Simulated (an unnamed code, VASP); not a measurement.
## MnO in VASP and in the unnamed code

POSCAR

```
MnO
1.0
    2.9694859100      0.0000000000      0.0000000000
   -1.4847429600      2.5716502300      0.0000000000
    0.0000000000      0.0000000000      2.8980711300
Mn O
1 1
Direct
    0.0000000000      0.0000000000      0.0000000000
    0.6666666667      0.3333333333      0.5000000000
```

INCAR.step1

```
SYSTEM = MnO
  ALGO = Normal
  EDIFF = 1E-5
  ENCUT = 600
  GGA = PE
  ISMEAR = -1
  ISPIN = 2
  KPAR = 2
  LASPH = .TRUE.
  LCHARG = .FALSE.
  LMAXMIX = 4
  LORBIT = 11
  LREAL = .FALSE.
  LWAVE = .TRUE.
  MAGMOM = 4 0
  NBANDS = 20
  NELM = 150
  PREC = Accurate
  SIGMA = 0.05
```

INCAR.step2

```
SYSTEM = MnO
  AEXX = 0.25
  ALGO = Normal
  EDIFF = 1E-7
  EDIFFG = -0.01
  ENCUT = 600
  GGA = PE
  HFSCREEN = 0.3
  IBRION = 2
  ISIF = 3
  ISMEAR = -1
  ISPIN = 2
  ISTART = 1
  KPAR = 2
  LASPH = .TRUE.
  LCHARG = .FALSE.
  LHFCALC = .TRUE.
  LMAXMIX = 4
  LORBIT = 11
  LREAL = .FALSE.
  LWAVE = .FALSE.
  MAGMOM = 4 0
  NELM = 150
  NSW = 60
  PREC = Accurate
  PRECFOCK = Normal
  SIGMA = 0.05
```

File KPOINTS:

```
k-points
0
G
  5 5 5
  0 0 0
```

Contents of input:

```
crystal:
  lattice:
    - [2.96948591, 0.0, 0.0]
    - [-1.48474296, 2.57165023, 0.0]
    - [0.0, 0.0, 2.89807113]
  atoms:
    - { symbol: Mn, position: [0.0, 0.0, 0.0], spin: 4.0 }
    - { symbol: O, position: [0.6666666667, 0.3333333333, 0.5] }
hamiltonian:
  xc: { exchange: pbe, correlation: pbe, exx: { coeff: 0.25, omega: 0.3 } }
  pseudopotentials: { kind: paw }
magnetization:
  spin_polarized: true
kpoints:
  mp_grid: { grid: [5, 5, 5] }
scf:
  occupations: { method: fermi_dirac, width: 0.05 }
output:
  forces: true
  stress: true
  eigenvalues: true
relax:
  f_tol: 0.01
  max_steps: 40
  cell: { stress_tol: 0.05 }
```

Alike in both runs: task relaxation of cell and atoms; functional PBE-based screened hybrid with a share of 0.25 of exact exchange and HFSCREEN = 0.3; k mesh 5 × 5 × 5; occupations fermi-dirac, width 0.05 eV; collinear spin.

|  | VASP | unnamed code |
| --- | --- | --- |
| version | VASP 6.6.1 | unnamed code |
| potentials or method | VASP PAW PBE potentials, release 64 (Mn_pv, O) | unnamed-code PAW |
| plane-wave cutoff (eV) | 600 | 420 |
| valence electrons in the cell | 19 | 21 |

The unnamed code gave:

- gap on the k mesh at the Fermi level, each at its own relaxed structure (eV): 0.98
- net moment per atom (μB): 2.50
- size of the moment on the site where the two differ most (μB): 4.29
- relaxed volume (Å³/atom): 11.14
- relaxed length of the cell vector where the two differ most in proportion (Å): 3.037

What did VASP give for the same quantities?

gap on the k mesh at the Fermi level, each at its own relaxed structure (eV): 0.97; net moment per atom (μB): 2.50; size of the moment on the site where the two differ most (μB): 4.56; relaxed volume (Å³/atom): 11.17; relaxed length of the cell vector where the two differ most in proportion (Å): 3.039.

VASP's potentials were made for PBE, not for PBE-based screened hybrid. Site moments also hang on the region over which each program counts them. VASP's potentials hold 19 valence electrons a cell and the unnamed code's 21, so a difference there can come from the potentials and not from the codes.

The k mesh is coarse, so the values compare programs but aren't converged. Noted on the unnamed code's run: the magnetic or orbital state may not be the lowest; odd divisions of the mesh miss points on the zone boundary, where band edges often lie, so the gap on the mesh can be too wide; the plane-wave basis is chosen anew once the cell has moved, so the energies of steps on either side of that aren't comparable.

Cost of the runs:

- unnamed code: 108 s of wall time on 1 NVIDIA H100 GPU, with 2 threads of an AMD EPYC 7R13 (Zen 3).

Each time is that of a single run on a shared host, so it is rough. The unnamed code's time covers its whole relaxation, of 8 steps. The unnamed code was a development build.
